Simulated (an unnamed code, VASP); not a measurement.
CsCl in VASP and in the unnamed code

INCAR

```
SYSTEM = CsCl
ALGO = Normal
EDIFF = 1E-6
ENCUT = 500
GGA = PE
GGA_COMPAT = .False.
ISIF = 2
ISMEAR = -1
LASPH = .True.
LCHARG = .False.
LREAL = .False.
LWAVE = .False.
NBANDS = 15
NELM = 120
PREC = Accurate
SIGMA = 0.02
```

KPOINTS

```
k-points
0
Gamma
  6 6 6
  0 0 0
```

The input POSCAR:

```
CsCl
1.0
    4.2000000000      0.0000000000      0.0000000000
    0.0000000000      4.2000000000      0.0000000000
    0.0000000000      0.0000000000      4.2000000000
Cs Cl
1 1
Direct
    0.0000000000      0.0000000000      0.0000000000
    0.5000000000      0.5000000000      0.5000000000
```

Input for the unnamed code:

```yaml
crystal:
  lattice:
    - [4.2, 0, 0]
    - [0, 4.2, 0]
    - [0, 0, 4.2]
  atoms:
    - { symbol: Cs, position: [0, 0, 0] }
    - { symbol: Cl, position: [0.5, 0.5, 0.5] }
kpoints:
  mp_grid: { grid: [6, 6, 6] }
hamiltonian:
  xc: pbe
  pseudopotentials:
    kind: all_electron
    relativity: scalar
    datasets: crystal
    dataset_attempts: all
    nuclear_model: point
scf:
  occupations: { method: fermi_dirac, width: 0.02 }
  convergence: { dr2_threshold: "1e-9 eV" }
  max_iter: 300
output:
  forces: true
  stress: true
  eigenvalues: true
```

Alike in both runs: task single point; functional PBE; k mesh 6 × 6 × 6; occupations fermi-dirac, width 0.02 eV; no spin polarisation.

|  | VASP | unnamed code |
| --- | --- | --- |
| version | VASP 6.6.1 | unnamed-code development build |
| potentials or method | VASP PAW PBE potentials, release 64 (Cs_sv, Cl), cutoff 500 eV | plane waves, all-electron PAW datasets generated for the crystal |

```tsv
	VASP	unnamed code	unnamed code less VASP
gap on the k mesh at the Fermi level (eV)	5.02	5.02	+0.009
```

The unnamed code ran all-electron here, and VASP with PAW potentials.

Neither program's run includes spin-orbit coupling.

Command: `mpirun -np 1 vasp_std > vasp.out`.
